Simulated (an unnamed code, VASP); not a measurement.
This is a calculation of TaN for the unnamed code.

The input input.yaml:

```yaml
crystal:
  lattice:
    - [0.0, 2.17900131, 2.17900131]
    - [2.17900131, 0.0, 2.17900131]
    - [2.17900131, 2.17900131, 0.0]
  atoms:
    - { symbol: Ta, position: [0.5, 0.5, 0.5] }
    - { symbol: "N", position: [0.0, 0.0, 0.0] }
hamiltonian:
  xc: r2scan
  pseudopotentials: { kind: paw }
kpoints:
  mp_grid: { grid: [10, 10, 10] }
scf:
  occupations: { method: fermi_dirac, width: 0.05 }
output:
  forces: true
  stress: true
  eigenvalues: true
relax:
  f_tol: 0.01
  max_steps: 40
  cell: { stress_tol: 0.05 }
```

Potentials or basis: unnamed-code PAW.

Launch:

```bash
$ dft run input.yaml --threads 2 --pin off --max-ram 5632MiB --backend cpu --events-out ev --progress --plain --runs-dir out
```

Task: Translate it to VASP 6.6.1. Potentials there: VASP PAW PBE potentials, release 64 (Ta_pv, N).

Result: As run (the cutoff follows the program's own potentials):

The input POSCAR:

```
TaN
1.0
    0.0000000000      2.1790013100      2.1790013100
    2.1790013100      0.0000000000      2.1790013100
    2.1790013100      2.1790013100      0.0000000000
Ta N
1 1
Direct
    0.5000000000      0.5000000000      0.5000000000
    0.0000000000      0.0000000000      0.0000000000
```

INCAR.step1

```
SYSTEM = TaN
ALGO     = Normal         ! electronic algorithm
EDIFF    = 1E-4           ! SCF threshold, eV
ENCUT    = 600            ! plane-wave cutoff, eV
GGA      = PE             ! functional
ISMEAR   = -1             ! smearing method
LASPH    = .TRUE.         ! aspherical terms in the spheres
LCHARG   = .FALSE.        ! write CHGCAR
LREAL    = .FALSE.        ! projectors in reciprocal space
LWAVE    = .TRUE.         ! write WAVECAR
NELM     = 100            ! most SCF steps
PREC     = Accurate       ! precision mode
SIGMA    = 0.05           ! smearing width, eV
```

File INCAR.step2:

```
SYSTEM = TaN
ALGO     = Normal         ! electronic algorithm
EDIFF    = 1E-6           ! SCF threshold, eV
EDIFFG   = -0.01          ! ionic threshold
ENCUT    = 600            ! plane-wave cutoff, eV
IBRION   = 2              ! ionic algorithm
ISIF     = 3              ! what is computed and relaxed
ISMEAR   = -1             ! smearing method
ISTART   = 1            
LASPH    = .TRUE.         ! aspherical terms in the spheres
LCHARG   = .FALSE.        ! write CHGCAR
LMIXTAU  = .TRUE.       
LREAL    = .FALSE.        ! projectors in reciprocal space
LWAVE    = .FALSE.        ! write WAVECAR
METAGGA  = R2SCAN         ! meta-GGA
NELM     = 100            ! most SCF steps
NSW      = 60             ! ionic steps
PREC     = Accurate       ! precision mode
SIGMA    = 0.05           ! smearing width, eV
```

File KPOINTS:

```
k-points
0
G
  10 10 10
  0 0 0
```

Potentials or basis: VASP PAW PBE potentials, release 64 (Ta_pv, N).

Launch:

```console
$ cat potpaw_PBE.64/Ta_pv/POTCAR potpaw_PBE.64/N/POTCAR > POTCAR
$ cp INCAR.step1 INCAR
$ mpirun -np 1 vasp_std > vasp.out
$ cp INCAR.step2 INCAR
$ mpirun -np 1 vasp_std > vasp.out
```

Both were run:

|  | VASP | unnamed code | unnamed code less VASP |
| --- | --- | --- | --- |
| gap on the k mesh at the Fermi level, each at its own relaxed structure (eV) | none | none | - |
| relaxed volume (Å³/atom) | 10.68 | 10.62 | -0.060 |
| relaxed length of the cell vector where the two differ most in proportion (Å) | 3.114 | 3.108 | -0.0058 |

VASP's potentials were made for PBE, not for r2SCAN. A gap of «none» marks a metal or a gap that the smearing closes. VASP's potentials hold 16 valence electrons a cell and the unnamed code's 18, so a difference there can come from the potentials and not from the codes.

Neither program's run includes spin-orbit coupling. Noted on the unnamed code's run: the plane-wave basis is chosen anew once the cell has moved, so the energies of steps on either side of that aren't comparable.

Time and hardware:

|  | unnamed code | VASP |
| --- | --- | --- |
| wall time | 5.4 s | not given |
| run on | 2 threads | 1 core |
| processor | Arm Neoverse V2 | Intel Xeon Platinum 8488C (Sapphire Rapids) |
| launch command | `dft run input.yaml --threads 2 --pin off --max-ram 5632MiB --backend cpu --events-out ev --progress --plain --runs-dir out` | `mpirun -np 1 vasp_std > vasp.out` |

Each run was timed once on a host shared with other jobs, which can slow it. The unnamed code's time covers its whole relaxation, of 5 steps. The unnamed code was a development build.
